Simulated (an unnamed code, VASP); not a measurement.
**CoO in VASP and in the unnamed code**

The input INCAR:

```
SYSTEM = CoO
PREC = Accurate
ENCUT = 700
EDIFF = 1E-6
ISMEAR = 0
SIGMA = 0.02
LREAL = .FALSE.
LASPH = .TRUE.
NELM = 200
ALGO = Normal
ISIF = 2
LWAVE = .FALSE.
LCHARG = .FALSE.
ISPIN = 2
MAGMOM = 3 0
LORBIT = 11
LMAXMIX = 4
LDAU = .TRUE.
LDAUTYPE = 2
LDAUL = 2 -1
LDAUU = 3.32 0
LDAUJ = 0 0
LDAUPRINT = 1
GGA = PE
NBANDS = 22
GGA_COMPAT = .FALSE.
```

KPOINTS

```
Automatic mesh
0
G
  14 14 14
  0 0 0
```

POSCAR

```
CoO
1.0
    0.0000000000      2.2055385038      2.2055385038
    2.2055385038      0.0000000000      2.2055385038
    2.2055385038      2.2055385038      0.0000000000
Co O
1 1
Direct
    0.0000000000      0.0000000000      0.0000000000
    0.2500000000      0.2500000000      0.2500000000
```

Input for the unnamed code:

```yaml
crystal:
  lattice:
    - [0.0, 2.2055385038, 2.2055385038]
    - [2.2055385038, 0.0, 2.2055385038]
    - [2.2055385038, 2.2055385038, 0.0]
  atoms:
    - { symbol: Co, position: [0.0, 0.0, 0.0], spin: 3.0 }
    - { symbol: O, position: [0.25, 0.25, 0.25] }
basis:
  ecutwfc: 420
kpoints:
  mp_grid: { grid: [14, 14, 14] }
hamiltonian:
  xc: pbe
  hubbard: { sites: [{ species: Co, l: d, u_eff: 3.32 }] }
scf:
  occupations: { method: gaussian, width: 0.02 }
output:
  forces: true
  stress: true
  eigenvalues: true
  populations: true
magnetization:
  spin_polarized: true
```

Alike in both runs: task single point; functional PBE; k mesh 14 × 14 × 14; occupations gaussian, width 0.02 eV; collinear spin; Hubbard terms Co d U = 3.32 eV.

```csv
,VASP,unnamed code
version,VASP 6.6.1,unnamed code
potentials or method,"VASP PAW PBE potentials, release 64 (Co_sv, O)","scalar-relativistic, plane waves, PAW"
plane-wave cutoff (eV),700,420
valence electrons in the cell,23,23
```

```csv
,VASP,unnamed code,unnamed code less VASP
gap on the k mesh at the Fermi level (eV),0.29,0.32,+0.028
least direct gap on the mesh (eV),0.29,0.32,+0.025
pressure (GPa),25.1,27.1,+2.06
net moment per atom (μB),1.50,1.50,0.000
size of the moment on the site where the two differ most (μB),2.58,2.40,-0.186
```

Site moments also hang on the region over which each program counts them. The programs project onto different local orbitals, so the same U acts differently, and such runs can settle in different states.

Cost of the runs:

|  | VASP | unnamed code |
| --- | --- | --- |
| wall time | not given | 51 s |
| run on | 1 core | 1 thread |
| processor | Intel Xeon Platinum 8375C (Ice Lake) | Intel Xeon at 2.7 GHz |
| launch command | `mpirun -np 1 vasp_std > vasp.out` | `dft run input.yaml --threads 1 --pin off --max-ram 2560MiB --backend cpu --events-out ev --progress --plain --runs-dir out` |

Each run was timed once on a shared host, so it is rough. A time includes anything else that the run computed. The unnamed code was a development build. These times show the scale of the cost.
